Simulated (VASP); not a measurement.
# CsCl (Fm-3m) in VASP: single point with r2SCAN

Aim: the single point of CsCl with r2SCAN.

Everything below comes from runs of VASP 6.6.1. Logs are shortened: lines on timing, memory, paths and dates and some standing lists are left out, and cuts for length are marked.

**1. The cell of the first run**

Symmetry: Fm-3m, No. 225, cubic system. The conventional cell has a = 7.020 Å, b = 7.020 Å, c = 7.020 Å, α = 90.00°, β = 90.00°, γ = 90.00°. Cs (site symmetry m-3m) has 6 Cl at 3.51 Å within 4.6 Å. Cl (site symmetry m-3m) has 6 Cs at 3.51 Å within 4.6 Å.

**2. Single point, r2SCAN**

The input, POSCAR:

```
CsCl
1.0
    0.0000000000      3.5100000000      3.5100000000
    3.5100000000      0.0000000000      3.5100000000
    3.5100000000      3.5100000000      0.0000000000
Cs Cl
1 1
Direct
    0.0000000000      0.0000000000      0.0000000000
    0.5000000000      0.5000000000      0.5000000000
```

The input, INCAR.step1:

```
SYSTEM = CsCl
  PREC = Accurate
  ENCUT = 520
  ISMEAR = 0
  SIGMA = 0.05
  LREAL = .FALSE.
  LASPH = .TRUE.
  NELM = 60
  NBANDS = 15
  GGA = PE
  ALGO = Normal
  EDIFF = 1E-4
  LWAVE = .TRUE.
  LCHARG = .FALSE.
```

The input, INCAR.step2:

```
SYSTEM = CsCl
  PREC = Accurate
  ENCUT = 520
  EDIFF = 1E-6
  ISMEAR = 0
  SIGMA = 0.05
  LREAL = .FALSE.
  LASPH = .TRUE.
  NELM = 60
  ALGO = Normal
  ISIF = 2
  LWAVE = .FALSE.
  LCHARG = .FALSE.
  METAGGA = R2SCAN
  LMIXTAU = .TRUE.
  NBANDS = 15
  ISTART = 1
```

The input, KPOINTS:

```
regular mesh
0
G
  6 6 6
  0 0 0
```

Potentials or basis: VASP PAW PBE potentials, release 64 (Cs_sv, Cl).

The run is started by

```
$ cat potpaw_PBE.64/Cs_sv/POTCAR potpaw_PBE.64/Cl/POTCAR > POTCAR
$ cp INCAR.step1 INCAR
$ mpirun -np 1 vasp_std > vasp.out
$ cp INCAR.step2 INCAR
$ mpirun -np 1 vasp_std > vasp.out
```

OUTCAR:

```text
SYSTEM = CsCl
   PREC = Accurate
   ENCUT = 520
   EDIFF = 1E-6
   ISMEAR = 0
   LREAL = .FALSE.
   LASPH = .TRUE.
   NELM = 60
   ISIF = 2
   METAGGA = R2SCAN
   ISTART = 1

 ion  position               nearest neighbor table
   1  0.000  0.000  0.000-
   2  0.500  0.500  0.500-

  LATTYP: Found a face centered cubic cell.
 ALAT       =     7.0200000000

  Lattice vectors:

 A1 = (   0.0000000000,   3.5100000000,   3.5100000000)
 A2 = (   3.5100000000,   0.0000000000,   3.5100000000)
 A3 = (   3.5100000000,   3.5100000000,   0.0000000000)

Analysis of symmetry for initial positions (statically):
=====================================================================
 Subroutine PRICEL returns:
 Original cell was already a primitive cell.

 Routine SETGRP: Setting up the symmetry group for a
 face centered cubic supercell.

 Subroutine GETGRP returns: Found 48 space group operations
 (whereof 48 operations were pure point group operations)
 out of a pool of 48 trial point group operations.

The static configuration has the point symmetry O_h .

Analysis of symmetry for dynamics (positions and initial velocities):
=====================================================================
 Subroutine PRICEL returns:
 Original cell was already a primitive cell.

 Routine SETGRP: Setting up the symmetry group for a
 face centered cubic supercell.

 Subroutine GETGRP returns: Found 48 space group operations
 (whereof 48 operations were pure point group operations)
 out of a pool of 48 trial point group operations.

The dynamic configuration has the point symmetry O_h .

 Subroutine INISYM returns: Found 48 space group operations
 (whereof 48 operations are pure point group operations),
 and found     1 'primitive' translations

----------------------------------------------------------------------------------------

                                     Primitive cell

  volume of cell :      86.4871

  direct lattice vectors                    reciprocal lattice vectors
     0.000000000  3.510000000  3.510000000    -0.142450142  0.142450142  0.142450142
     3.510000000  0.000000000  3.510000000     0.142450142 -0.142450142  0.142450142
     3.510000000  3.510000000  0.000000000     0.142450142  0.142450142 -0.142450142

  length of vectors
     4.963889604  4.963889604  4.963889604     0.246730884  0.246730884  0.246730884

  position of ions in fractional coordinates (direct lattice)
     0.000000000  0.000000000  0.000000000
     0.500000000  0.500000000  0.500000000

  ion indices of the primitive-cell ions
   primitive index   ion index
                 1           1
                 2           2

----------------------------------------------------------------------------------------

 KPOINTS: regular mesh

Automatic generation of k-mesh.
 Grid dimensions read from file:
 generate k-points for:    6    6    6

 Generating k-lattice:

  Cartesian coordinates                     Fractional coordinates (reciprocal lattice)
    -0.023741690  0.023741690  0.023741690     0.166666667  0.000000000  0.000000000
     0.023741690 -0.023741690  0.023741690     0.000000000  0.166666667  0.000000000
     0.023741690  0.023741690 -0.023741690     0.000000000  0.000000000  0.166666667

  Length of vectors
     0.041121814  0.041121814  0.041121814

  Shift w.r.t. Gamma in fractional coordinates (k-lattice)
     0.000000000  0.000000000  0.000000000

 Subroutine IBZKPT returns following result:
 ===========================================

 Found     16 irreducible k-points:

 Following reciprocal coordinates:
            Coordinates               Weight
  0.000000  0.000000  0.000000      1.000000
  0.166667  0.000000  0.000000      8.000000
  0.333333  0.000000  0.000000      8.000000
  0.500000  0.000000  0.000000      4.000000
  0.166667  0.166667  0.000000      6.000000
  0.333333  0.166667  0.000000     24.000000
[... 8 lines left out ...]
 -0.333333  0.333333  0.166667     24.000000
 -0.333333  0.500000  0.166667     12.000000
   k-points           NKPTS =     16   k-points in BZ     NKDIM =     16   number of bands    NBANDS=     15
   number of dos      NEDOS =    301   number of ions     NIONS =      2
   total plane-waves  NPLWV =  64000
   dimension x,y,z NGX =    40 NGY =   40 NGZ =   40
   dimension x,y,z NGXF=    80 NGYF=   80 NGZF=   80
   ions per type =               1   1
   NGX,Y,Z   is equivalent  to a cutoff of  13.40, 13.40, 13.40 a.u.
   NGXF,Y,Z  is equivalent  to a cutoff of  26.79, 26.79, 26.79 a.u.
 SYSTEM =  CsCl
   PREC   = accura    normal or accurate (medium, high low for compatibility)
   ISTART =      1    job   : 0-new  1-cont  2-samecut
   ICHARG =      0    charge: 1-file 2-atom 10-const
   ISPIN  =      1    spin polarized calculation?
   LNONCOLLINEAR =      F non collinear calculations
   LSORBIT =      F    spin-orbit coupling
   LASPH  =      T    aspherical Exc in radial PAW
   ENCUT  =  520.0 eV  38.22 Ry    6.18 a.u.   9.23  9.23  9.23*2*pi/ulx,y,z
   NELM   =     60;   NELMIN=  2; NELMDL=  0     # of ELM steps
   EDIFF  = 0.1E-05   stopping-criterion for ELM
   LREAL  =      F    real-space projection
[... 7 lines left out ...]
   TEBEG  =    0.0;   TEEND  =   0.0 temperature during run
   PSTRESS=    0.0 pullay stress
   NELECT =      16.0000    total number of electrons
   NUPDOWN=      -1.0000    fix difference up-down
   EMIN   =  10.00;   EMAX   =-10.00  energy-range for DOS
   EFERMI =   0.00;   METHOD = LEGACY
   ISMEAR =     0;   SIGMA  =   0.05  broadening in eV -4-tet -1-fermi 0-gaus
   EFERMI_NEDOS =   21; number of points for ismear=-14 and -15
   IALGO  =     38    algorithm
   IMIX   =      4    mixing-type and parameters
     AMIX     =   0.40;   BMIX     =  1.00
     AMIX_MAG =   1.60;   BMIX_MAG =  1.00
  volume/ion in A,a.u.               =      43.24       291.82
  Fermi-wavevector in a.u.,A,eV,Ry     =   0.932820  1.762774 11.839145  0.870153
  Thomas-Fermi vector in A             =   2.059457
   LORBIT       =      0    0 simple, 1 ext, 2 COOP (PROOUT), +10 PAW based schemes
   METAGGA = R2SCAN    functional components
   LHFCALC =     F    Hartree Fock is set to
   AEXX    =    0.0000 exact exchange contribution
   IVDW    =     0    specifies the selected vdW correction
   LEPSILON=     F    determine dielectric tensor
   LRPA    =     F    only Hartree local field effects (RPA)
 non-spin polarized calculation
 Gauss-broadening in eV      SIGMA  =   0.05
  energy-cutoff  :      520.00
  volume of cell :       86.49
 maximum number of plane-waves:      2357
 NGX is ok and might be reduce to    40
   NGX = 19   NGY = 19   NGZ = 19

 number of electron      16.0000000 magnetization

 Free energy of the ion-electron system (eV)
  ---------------------------------------------------
  ext. energy  EPLUGINS =         0.00000000
  ---------------------------------------------------
  free energy    TOTEN  =       -35.51831410 eV

  energy without entropy =      -35.51831410  energy(sigma->0) =      -35.51831410

 E-fermi :  -1.7364     XC(G=0):  -7.5873

 val. band max:       -1.9717497895   @ k =   0.5000   0.5000   0.0000
 cond. band min:       3.4826648279   @ k =   0.0000   0.0000   0.0000
 fundamental gap:      5.4544146174
 Fermi energy:        -1.7363915229

 k-point     1 :       0.0000    0.0000    0.0000
  band No.  band energies     occupation
      1     -21.4137      2.00000
      2     -14.3998      2.00000
      3      -7.7584      2.00000
      4      -7.7584      2.00000
      5      -7.7584      2.00000
      6      -1.9912      2.00000
      7      -1.9912      2.00000
      8      -1.9912      2.00000
      9       3.4827      0.00000
     10       5.6031      0.00000
     11       5.6031      0.00000
     12       5.6031      0.00000
     13       6.6876      0.00000
     14       6.6876      0.00000
     15       9.0851      0.00000

 k-point     2 :       0.1667    0.0000    0.0000
  band No.  band energies     occupation
      1     -21.4049      2.00000
      2     -14.4149      2.00000
      3      -7.7852      2.00000
      4      -7.7610      2.00000
      5      -7.7610      2.00000
      6      -2.1646      2.00000
      7      -2.0794      2.00000
      8      -2.0794      2.00000
      9       4.0430      0.00000
     10       5.4414      0.00000
     11       5.9141      0.00000
     12       5.9141      0.00000
     13       7.0801      0.00000
     14       7.0801      0.00000
     15      10.0636      0.00000

 k-point     3 :       0.3333    0.0000    0.0000
  band No.  band energies     occupation
      1     -21.3872      2.00000
      2     -14.4453      2.00000
      3      -7.8387      2.00000
      4      -7.7661      2.00000
      5      -7.7661      2.00000
      6      -2.4612      2.00000
      7      -2.2462      2.00000
      8      -2.2462      2.00000
      9       5.1465      0.00000
     10       5.6026      0.00000
     11       6.7328      0.00000
     12       6.7328      0.00000
     13       8.0912      0.00000
     14       8.0912      0.00000
     15      10.6643      0.00000
[... 199 lines left out ...]
 k-point    15 :      -0.3333    0.3333    0.1667
  band No.  band energies     occupation
      1     -21.3715      2.00000
      2     -14.4348      2.00000
      3      -7.9963      2.00000
      4      -7.9800      2.00000
      5      -7.7846      2.00000
      6      -2.3856      2.00000
      7      -2.1083      2.00000
      8      -2.0802      2.00000
      9       5.3857      0.00000
     10       5.5030      0.00000
     11       7.0148      0.00000
     12       8.0112      0.00000
     13       8.5366      0.00000
     14       8.8926      0.00000
     15       9.7340      0.00000

 k-point    16 :      -0.3333    0.5000    0.1667
  band No.  band energies     occupation
      1     -21.3694      2.00000
      2     -14.4216      2.00000
      3      -8.1064      2.00000
      4      -7.9834      2.00000
      5      -7.8180      2.00000
      6      -2.2633      2.00000
      7      -1.9966      2.00000
      8      -1.9916      2.00000
      9       4.6009      0.00000
     10       6.2276      0.00000
     11       6.6358      0.00000
     12       8.2447      0.00000
     13       8.4414      0.00000
     14       8.9062      0.00000
     15       9.8467      0.00000

------------------------ aborting loop because EDIFF is reached ----------------------------------------

  FORCE on cell =-STRESS in cart. coord.  units (eV):
  Direction    XX          YY          ZZ          XY          YZ          ZX
  --------------------------------------------------------------------------------------
  -------------------------------------------------------------------------------------
  Total       -0.0390580     -0.0390580     -0.0390580      0.0000000     -0.0000000      0.0000000
  in kB       -0.7235518     -0.7235518     -0.7235518      0.0000000     -0.0000000      0.0000000
  external PRESSURE =      -0.7235518 kB  Pullay stress =       0.0000000 kB

 VOLUME and BASIS-vectors are now :
 -----------------------------------------------------------------------------
  energy-cutoff  :      520.00
  volume of cell :       86.49
      direct lattice vectors                 reciprocal lattice vectors
     0.000000000  3.510000000  3.510000000    -0.142450142  0.142450142  0.142450142
     3.510000000  0.000000000  3.510000000     0.142450142 -0.142450142  0.142450142
     3.510000000  3.510000000  0.000000000     0.142450142  0.142450142 -0.142450142

 POSITION                                       TOTAL-FORCE (eV/Angst)
 -----------------------------------------------------------------------------------
      0.00000      0.00000      0.00000         0.000000      0.000000      0.000000
      3.51000      3.51000      3.51000        -0.000000     -0.000000     -0.000000
 -----------------------------------------------------------------------------------
    total drift:                                0.000000     -0.000000      0.000000

  FREE ENERGIE OF THE ION-ELECTRON SYSTEM (eV)
  ---------------------------------------------------
  free  energy   TOTEN  =       -35.5183141013 eV

  energy  without entropy=      -35.5183141013  energy(sigma->0) =      -35.51831410
```

Wall time 2 min (1 thread of Intel Xeon 6975P-C, shared host); peak memory 0.27 GiB.

What came out:

| Quantity | Value |
| --- | --- |
| Free energy | -35.5183 eV |
| Pressure | -0.1 GPa |
| Band gap on the k mesh | 5.45 eV, indirect (least direct gap 5.47 eV) |

Caveat: the PAW data sets were made with another functional, which shifts forces and pressure a little; spin-orbit coupling is left out, which moves the levels of the heavy elements. A k mesh can miss the band edges.
